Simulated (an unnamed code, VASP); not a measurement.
**Pt, level by level in two programs**

```xyz
1
Lattice="-1.5842 1.5842 1.5842 1.5842 -1.5842 1.5842 1.5842 1.5842 -1.5842" Properties=species:S:1:pos:R:3 pbc="T T T"
Pt    0.0000    0.0000    0.0000
```

Single points on this cell with VASP 6.6.1 and the unnamed code. Each row is one pair of runs. Alike in all rows: smearing: fermi-dirac, width 0.05 eV.

```csv
level,spin,k mesh,"VASP's potentials, cutoff","unnamed code's potentials, cutoff","pressure (GPa), VASP","pressure (GPa), the unnamed code"
r2SCAN,off,12 × 12 × 12,"VASP PAW PBE potentials, release 64 (Pt_sv_GW), 550 eV","unnamed-code PAW, 500 eV",-8.8,?
PBEsol-based global hybrid,off,6 × 6 × 6,"VASP PAW PBE potentials, release 64 (Pt), 520 eV","unnamed-code PAW, 420 eV",-15.5,-15.6
HSE06,"non-collinear, zero start, SOC",5 × 5 × 5,"VASP PAW PBE potentials, release 64 (Pt), 520 eV","unnamed-code PAW, 420 eV",-6.1,-6.8
```

Q: Fill in what the unnamed code gave in row 1.

A: Pressure (GPa): -6.9.

VASP's potentials hold 10 valence electrons a cell and the unnamed code's 18 in some rows, so a difference there can come from the potentials and not from the codes.

The k mesh is coarse in some rows, so the values compare programs but aren't converged.

The unnamed code was a development build.
